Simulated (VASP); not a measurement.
Sn2GeO3, 12 atoms in the cell. It takes space group P4/nmm (No. 129, tetragonal). The conventional cell has a = 3.792 Å, b = 3.792 Å, c = 14.724 Å, α = 90.00°, β = 90.00°, γ = 90.00°. Sn (site symmetry 4mm) has 4 O at 2.24 Å within 3.0 Å. Within 3.0 Å of Sn (site symmetry 4mm) lie 4 O at 2.24 Å. Within 2.8 Å of Ge (site symmetry 4mm) lie 4 O at 2.13 Å. Within 3.0 Å of O (site symmetry 2mm) lie 4 Sn at 2.24 Å and 4 O at 2.68 Å. O (site symmetry -4m2) has 4 Ge at 2.13 Å and 4 O at 2.68 Å within 2.8 Å. 

```yaml
Program: VASP 6.6.1
Task: single point
Functional: PBE
Potentials_or_basis: VASP PAW PBE potentials, release 64 (Sn_d, Ge_d, O_h)
Cutoff: 1340 eV
k_mesh: 4 × 4 × 2
Occupations: gaussian, width 0.1 eV
Spin: no spin polarisation
Dipole_correction: no
Further_INCAR_settings: ALGO = Normal; EDIFF = 1e-06; NBANDS = 72
```

Potentials or basis: VASP PAW PBE potentials, release 64 (Sn_d, Ge_d, O_h).

Command:

```sh
$ cat potpaw_PBE.64/Sn_d/POTCAR potpaw_PBE.64/Ge_d/POTCAR potpaw_PBE.64/O_h/POTCAR > POTCAR
$ mpirun -np 1 vasp_std > vasp.out
```

Hardware: 1 thread of AMD EPYC 7R32 (Zen 2) (shared host).

Q: How long does it take, and how much memory?

A: Run time: 17 min on 1 thread of AMD EPYC 7R32 (Zen 2), with other jobs on the host, peak memory 1.1 GiB. Counts: scf iterations 16, k points 12.
